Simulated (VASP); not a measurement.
# LiMg in VASP: notebook

LiMg is run at these levels: LDA; tasks: single point.

Everything below comes from runs of VASP 6.6.1. Logs are shortened: lines on timing, memory, paths and dates and some standing lists are left out, and cuts for length are marked.

### Step 1. The cell of the first run

Symmetry: P4/mmm, No. 123, tetragonal system. Conventional cell: a = 3.378 Å, b = 3.378 Å, c = 3.553 Å, α = 90.00°, β = 90.00°, γ = 90.00°. Within 3.9 Å of Li (site symmetry 4/mmm) lie 8 Mg at 2.98 Å and 6 Li at 3.38 to 3.55 Å. Mg (site symmetry 4/mmm) has 8 Li at 2.98 Å and 6 Mg at 3.38 to 3.55 Å within 3.9 Å.

### Step 2. Single point, LDA

The input, INCAR:

```
PREC = Accurate ; ENCUT = 750
EDIFF = 1E-6 ; ISMEAR = 0
SIGMA = 0.05 ; LREAL = False
LASPH = True ; NELM = 120
ALGO = Normal ; ISIF = 2
LWAVE = False ; LCHARG = False
NBANDS = 10 ; GGA_COMPAT = False
```

The input, KPOINTS:

```
Automatic mesh
0
Gamma
  10 10 10
```

The input, POSCAR:

```
LiMg
1.0
    3.3781850000      0.0000000000      0.0000000000
    0.0000000000      3.3781850000      0.0000000000
    0.0000000000      0.0000000000      3.5526100000
Li Mg
1 1
Direct
    0.0000000000      0.0000000000      0.0000000000
    0.5000000000      0.5000000000      0.5000000000
```

Potentials or basis: VASP PAW LDA potentials, release 64 (Li_sv, Mg).

The run is started by

```
cat potpaw_LDA.64/Li_sv/POTCAR potpaw_LDA.64/Mg/POTCAR > POTCAR
mpirun -np 1 vasp_std > vasp.out
```

OUTCAR:

```text
PREC = Accurate
   ENCUT = 750
   EDIFF = 1E-6
   ISMEAR = 0
   LREAL = False
   LASPH = True
   NELM = 120
   ISIF = 2

 ion  position               nearest neighbor table
   1  0.000  0.000  0.000-   2 2.98   2 2.98   2 2.98   2 2.98   2 2.98   2 2.98   2 2.98   2 2.98

   2  0.500  0.500  0.500-   1 2.98   1 2.98   1 2.98   1 2.98   1 2.98   1 2.98   1 2.98   1 2.98

  LATTYP: Found a simple tetragonal cell.
 ALAT       =     3.3781850000
 C/A-ratio  =     1.0516327555

  Lattice vectors:

 A1 = (   3.3781850000,   0.0000000000,   0.0000000000)
 A2 = (   0.0000000000,   3.3781850000,   0.0000000000)
 A3 = (   0.0000000000,   0.0000000000,   3.5526100000)

Analysis of symmetry for initial positions (statically):
=====================================================================
 Subroutine PRICEL returns:
 Original cell was already a primitive cell.

 Routine SETGRP: Setting up the symmetry group for a
 simple tetragonal supercell.

 Subroutine GETGRP returns: Found 16 space group operations
 (whereof 16 operations were pure point group operations)
 out of a pool of 16 trial point group operations.

The static configuration has the point symmetry D_4h.

Analysis of symmetry for dynamics (positions and initial velocities):
=====================================================================
 Subroutine PRICEL returns:
 Original cell was already a primitive cell.

 Routine SETGRP: Setting up the symmetry group for a
 simple tetragonal supercell.

 Subroutine GETGRP returns: Found 16 space group operations
 (whereof 16 operations were pure point group operations)
 out of a pool of 16 trial point group operations.

The dynamic configuration has the point symmetry D_4h.

 Subroutine INISYM returns: Found 16 space group operations
 (whereof 16 operations are pure point group operations),
 and found     1 'primitive' translations

----------------------------------------------------------------------------------------

                                     Primitive cell

  volume of cell :      40.5429

  direct lattice vectors                    reciprocal lattice vectors
     3.378185000  0.000000000  0.000000000     0.296016944  0.000000000  0.000000000
     0.000000000  3.378185000  0.000000000     0.000000000  0.296016944  0.000000000
     0.000000000  0.000000000  3.552610000     0.000000000  0.000000000  0.281483191

  length of vectors
     3.378185000  3.378185000  3.552610000     0.296016944  0.296016944  0.281483191
[... 87 lines left out ...]
   ISIF   =      2    stress and relaxation
   ISYM   =      2    0-nonsym 1-usesym 2-fastsym
   POTIM  = 0.5000    time-step for ionic-motion
   TEBEG  =    0.0;   TEEND  =   0.0 temperature during run
   PSTRESS=    0.0 pullay stress
   NELECT =       5.0000    total number of electrons
   NUPDOWN=      -1.0000    fix difference up-down
   EMIN   =  10.00;   EMAX   =-10.00  energy-range for DOS
   EFERMI =   0.00;   METHOD = LEGACY
   ISMEAR =     0;   SIGMA  =   0.05  broadening in eV -4-tet -1-fermi 0-gaus
   EFERMI_NEDOS =   21; number of points for ismear=-14 and -15
   IALGO  =     38    algorithm
   IMIX   =      4    mixing-type and parameters
     AMIX     =   0.40;   BMIX     =  1.00
     AMIX_MAG =   1.60;   BMIX_MAG =  1.00
  volume/ion in A,a.u.               =      20.27       136.80
  Fermi-wavevector in a.u.,A,eV,Ry     =   0.814879  1.539899  9.034657  0.664029
  Thomas-Fermi vector in A             =   1.924866
   LORBIT       =      0    0 simple, 1 ext, 2 COOP (PROOUT), +10 PAW based schemes
   GGA     = CA    functional components
   LHFCALC =     F    Hartree Fock is set to
   AEXX    =    0.0000 exact exchange contribution
   IVDW    =     0    specifies the selected vdW correction
   LEPSILON=     F    determine dielectric tensor
   LRPA    =     F    only Hartree local field effects (RPA)
 non-spin polarized calculation
 Gauss-broadening in eV      SIGMA  =   0.05
  energy-cutoff  :      750.00
  volume of cell :       40.54
 maximum number of plane-waves:      1920
   NGX = 15   NGY = 15   NGZ = 15

 number of electron       4.9999994 magnetization

 Free energy of the ion-electron system (eV)
  ---------------------------------------------------
  ext. energy  EPLUGINS =         0.00000000
  ---------------------------------------------------
  free energy    TOTEN  =        -4.00480375 eV

  energy without entropy =       -4.00396166  energy(sigma->0) =       -4.00438270

 E-fermi :   1.7082     XC(G=0):  -8.1927

 val. band max:        1.6759683517   @ k =   0.1000   0.1000   0.3000
 cond. band min:       1.7346542990   @ k =   0.5000   0.5000   0.2000
 fundamental gap:      0.0586859473
 Fermi energy:         1.7082381670

 k-point     1 :       0.0000    0.0000    0.0000
  band No.  band energies     occupation
      1     -43.5615      2.00000
      2      -3.8412      2.00000
      3       5.9000      0.00000
      4       7.0675      0.00000
      5       7.0675      0.00000
      6       7.2868      0.00000
      7       7.9040      0.00000
      8      13.0267      0.00000
      9      16.9644      0.00000
     10      17.2494      0.00000
[... 287 lines left out ...]
 k-point    24 :       0.2000    0.0000    0.1000
  band No.  band energies     occupation
      1     -43.5606      2.00000
      2      -3.2790      2.00000
      3       3.6118      0.00000
      4       5.3028      0.00000
      5       7.6400      0.00000
      6       9.0230      0.00000
      7      11.1831      0.00000
      8      12.2579      0.00000
      9      14.3971      0.00000
     10      14.7072      0.00000

 [... further k-points ...]

------------------------ aborting loop because EDIFF is reached ----------------------------------------

  FORCE on cell =-STRESS in cart. coord.  units (eV):
  Direction    XX          YY          ZZ          XY          YZ          ZX
  --------------------------------------------------------------------------------------
  -------------------------------------------------------------------------------------
  Total       -0.4463600     -0.4463600     -0.5968059      0.0000000     -0.0000000      0.0000000
  in kB      -17.6393042    -17.6393042    -23.5846442      0.0000000     -0.0000000      0.0000000
  external PRESSURE =     -19.6210842 kB  Pullay stress =       0.0000000 kB

 VOLUME and BASIS-vectors are now :
 -----------------------------------------------------------------------------
  energy-cutoff  :      750.00
  volume of cell :       40.54
      direct lattice vectors                 reciprocal lattice vectors
     3.378185000  0.000000000  0.000000000     0.296016944  0.000000000  0.000000000
     0.000000000  3.378185000  0.000000000     0.000000000  0.296016944  0.000000000
     0.000000000  0.000000000  3.552610000     0.000000000  0.000000000  0.281483191

 POSITION                                       TOTAL-FORCE (eV/Angst)
 -----------------------------------------------------------------------------------
      0.00000      0.00000      0.00000         0.000000      0.000000      0.000000
      1.68909      1.68909      1.77631         0.000000      0.000000      0.000000
 -----------------------------------------------------------------------------------
    total drift:                                0.000000     -0.000000     -0.000000

  FREE ENERGIE OF THE ION-ELECTRON SYSTEM (eV)
  ---------------------------------------------------
  free  energy   TOTEN  =        -4.0048037477 eV

  energy  without entropy=       -4.0039616562  energy(sigma->0) =       -4.00438270
```

OSZICAR:

```text
N       E                     dE             d eps       ncg     rms          rms(c)
DAV:   1     0.360603237615E+01    0.36060E+01   -0.16245E+03  2520   0.463E+02
DAV:   2    -0.370529185688E+01   -0.73113E+01   -0.70378E+01  3254   0.722E+01
DAV:   3    -0.405464074842E+01   -0.34935E+00   -0.34736E+00  3388   0.105E+01
DAV:   4    -0.406665689894E+01   -0.12016E-01   -0.12002E-01  3342   0.182E+00
DAV:   5    -0.406686841189E+01   -0.21151E-03   -0.21150E-03  3274   0.225E-01    0.904E-01
DAV:   6    -0.402876166627E+01    0.38107E-01   -0.13009E-02  3044   0.323E-01    0.560E-01
DAV:   7    -0.400475943124E+01    0.24002E-01   -0.34425E-02  3042   0.522E-01    0.496E-02
DAV:   8    -0.400480519138E+01   -0.45760E-04   -0.13121E-03  2926   0.188E-01    0.977E-03
DAV:   9    -0.400480424135E+01    0.95002E-06   -0.10880E-05  3674   0.225E-02    0.402E-03
DAV:  10    -0.400480374773E+01    0.49362E-06   -0.63544E-07  2276   0.423E-03
   1 F= -.40048037E+01 E0= -.40043827E+01  d E =-.842091E-03
```

It took 26 s on 1 thread of Intel Xeon 6975P-C (Granite Rapids), shared host; peak memory 0.21 GiB.

Results:

```yaml
Free_energy: -4.0048 eV
Pressure: -2.0 GPa
Band_gap_on_the_k_mesh: zero (an odd number of electrons rules out a gap without spin polarisation)
```

### Step 3. Single point, LDA

The input, INCAR:

```
SYSTEM = LiMg
PREC = Accurate
ENCUT = 750
EDIFF = 1E-6
ISMEAR = 0
SIGMA = 0.05
LREAL = .FALSE.
LASPH = .TRUE.
NELM = 120
ALGO = Normal
ISIF = 2
LWAVE = .FALSE.
LCHARG = .TRUE.
LELF = .TRUE.
LVHAR = .TRUE.
NBANDS = 10
GGA_COMPAT = .FALSE.
```

The input, KPOINTS:

```
regular mesh
0
G
  10 10 10
  0 0 0
```

POSCAR, as its differences from that of step 2:

```diff
@@ -8,3 +8,3 @@
 Direct
-    0.0000000000      0.0000000000      0.0000000000
+   -0.0062799193     -0.0257358577      0.0125608598
     0.5000000000      0.5000000000      0.5000000000
```

Potentials or basis: VASP PAW LDA potentials, release 64 (Li_sv, Mg).

The run is started by

```
cat potpaw_LDA.64/Li_sv/POTCAR potpaw_LDA.64/Mg/POTCAR > POTCAR
mpirun -np 1 vasp_std > vasp.out
```

Wall time 89 s (1 thread of Intel Xeon 6975P-C (Granite Rapids), shared host); peak memory 0.45 GiB.

The run converged. Its results:

```yaml
Free_energy: -3.9958 eV
Pressure: -1.9 GPa
Largest_force: 0.181 eV/Å
Band_gap_on_the_k_mesh: zero (an odd number of electrons rules out a gap without spin polarisation)
```

Forces on the atoms (eV/Å):
```
Li   0.039  0.156 -0.084
Mg  -0.039 -0.156  0.084
```

Stress tensor (GPa, compression positive):
```
-1.67  0.03 -0.02
 0.03 -1.74 -0.06
-0.02 -0.06 -2.27
```

Levels at points of the mesh, in eV from the Fermi level:
```csv
k point,band 1,band 2,band 3,band 4,band 5,band 6,band 7,band 8
"(0.00, 0.00, 0.00)",-45.27,-5.55,4.19,5.36,5.36,5.58,6.20,11.27
"(0.50, 0.00, 0.00)",-45.27,-3.24,-1.90,6.70,7.77,7.78,8.08,9.00
"(0.00, 0.50, 0.00)",-45.27,-3.24,-1.90,6.68,7.75,7.79,8.08,9.02
"(0.50, 0.50, 0.00)",-45.27,-0.43,-0.42,0.51,2.30,9.24,10.45,10.68
"(0.00, 0.00, 0.50)",-45.27,-3.59,-2.08,7.54,7.55,8.27,8.64,8.65
"(0.50, 0.00, 0.50)",-45.27,-0.70,-0.62,0.06,2.11,9.98,11.32,11.47
"(0.00, 0.50, 0.50)",-45.27,-0.70,-0.62,0.06,2.11,9.95,11.30,11.53
"(0.50, 0.50, 0.50)",-45.27,2.21,2.23,2.29,2.51,2.59,2.78,4.32
```
